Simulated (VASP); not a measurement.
Set up this calculation in VASP 6.6.1, as the native input.

| Quantity | Value |
| --- | --- |
| Task | relaxation of shape and atoms at fixed volume |
| Functional | PBE |
| Potentials or basis | VASP PAW PBE potentials, release 64 (Mg_sv, O) |
| Cutoff | 750 eV |
| k mesh | 8 × 8 × 8 |
| Occupations | gaussian, width 0.02 eV |
| Spin | no spin polarisation |
| Dipole correction | no |
| Mended | yes |
| Further INCAR settings | ALGO = Normal; EDIFF = 1e-07; IBRION = 2; EDIFFG = -0.01; NSW = 50; ISIF = 4 |

The structure of MgO2 lies in POSCAR:

```
MgO2
1.0
   -2.1928822560      2.1928822560      2.7043691676
    2.1928822560     -2.1928822560      2.7043691676
    2.1928822560      2.1928822560     -2.7043691676
Mg O
2 4
Direct
    0.2500000000      0.2500000000      0.0000000000
    0.7500000000      0.7500000000      0.0000000000
    0.1196743125      0.6196743125      0.7393486249
    0.6196743125      0.8803256875      0.5000000000
    0.8803256875      0.3803256875      0.2606513751
    0.3803256875      0.1196743125      0.5000000000
```

These files were run (other wordings do the same):

INCAR

```
PREC     = Accurate       # precision mode
ENCUT    = 750            # plane-wave cutoff, eV
EDIFF    = 1E-7           # SCF threshold, eV
ISMEAR   = 0              # smearing method
SIGMA    = 0.02           # smearing width, eV
LREAL    = F              # projectors in reciprocal space
LASPH    = T              # aspherical terms in the spheres
NELM     = 120            # most SCF steps
ALGO     = Normal         # electronic algorithm
ISIF     = 4              # what is computed and relaxed
LWAVE    = F              # write WAVECAR
LCHARG   = F              # write CHGCAR
GGA      = PE             # functional
IBRION   = 2              # ionic algorithm
NSW      = 50             # ionic steps
EDIFFG   = -0.01          # ionic threshold
GGA_COMPAT= F            
NELMIN   = 4
```

KPOINTS

```
Automatic mesh
0
Gamma
  8 8 8
```

Potentials or basis: VASP PAW PBE potentials, release 64 (Mg_sv, O).

Launch:

```sh
$ cat potpaw_PBE.64/Mg_sv/POTCAR potpaw_PBE.64/O/POTCAR > POTCAR
$ mpirun -np 1 vasp_std > vasp.out
```

Results of the run:

```json
{"Energy gained by relaxing": "0.7 meV/atom", "Ionic steps": "3", "Pressure after relaxing": "4.1 GPa", "Largest force after relaxing": "0.006 eV/Å", "Band gap on the k mesh": "2.73 eV (least direct gap 3.59 eV)"}
```

Run time: 120 s on 1 thread of Intel(R) Xeon(R) 6975P-C (Granite Rapids) (shared host), peak memory 0.29 GiB.
